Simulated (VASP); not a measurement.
NbH2:

```
Nb H
1.0
     2.28150    2.28150    0.00000
    -2.28150    2.28150    0.00000
     0.00000    2.28150    2.28150
Nb H
1 2
Cartesian
  0.0000 0.0000 0.0000
  -1.1407 3.4223 1.1407
  1.1408 3.4223 1.1407
```

- Program: VASP 6.6.1
- Task: relaxation of cell and atoms
- Functional: PBEsol
- Potentials or basis: VASP PAW PBE potentials, release 64 (Nb_sv, H)
- Cutoff: 500 eV
- k mesh: 12 × 12 × 12
- Occupations: fermi-dirac, width 0.05 eV
- Spin: no spin polarisation

At the start: pressure -5.8 GPa; volume 7.92 Å³/atom.

Problem. How do energy, volume and symmetry change on relaxing?

Solution. Over 3 steps the energy falls by 4.7 meV/atom and the volume is 7.67 Å³/atom (-3.2 %); space group Fm-3m (No. 225, to 0.1 Å) before and after.

The path:
```
step  energy change (eV)  largest force (eV/Å)  pressure (GPa)  volume (Å³)
   1              0.0000                0.0000           -5.81        23.75
   2             -0.0126                0.0000            1.95        22.78
   3             -0.0140                0.0000            0.01        23.00
```

Final structure:
```xyz
3
Lattice="2.2573 2.2573 0.0000 -2.2573 2.2573 0.0000 0.0000 2.2573 2.2573" Properties=species:S:1:pos:R:3 pbc="T T T"
Nb    0.0000    0.0000    0.0000
H    -1.1286    3.3859    1.1286
H     1.1286    3.3859    1.1286
```

Caveat: the PAW data sets were made with another functional, which shifts forces and pressure a little; an odd number of electrons without spin polarisation forces a metal; a magnetic or distorted state may lie lower.

Run time: the PBEsol cell relaxation behind this (3 atoms in its input) took 35 s of wall time on one MPI rank of Intel Xeon 8481C. The command was `mpirun -np 1 vasp_std > vasp.out`. The host was shared, so the time is rough.
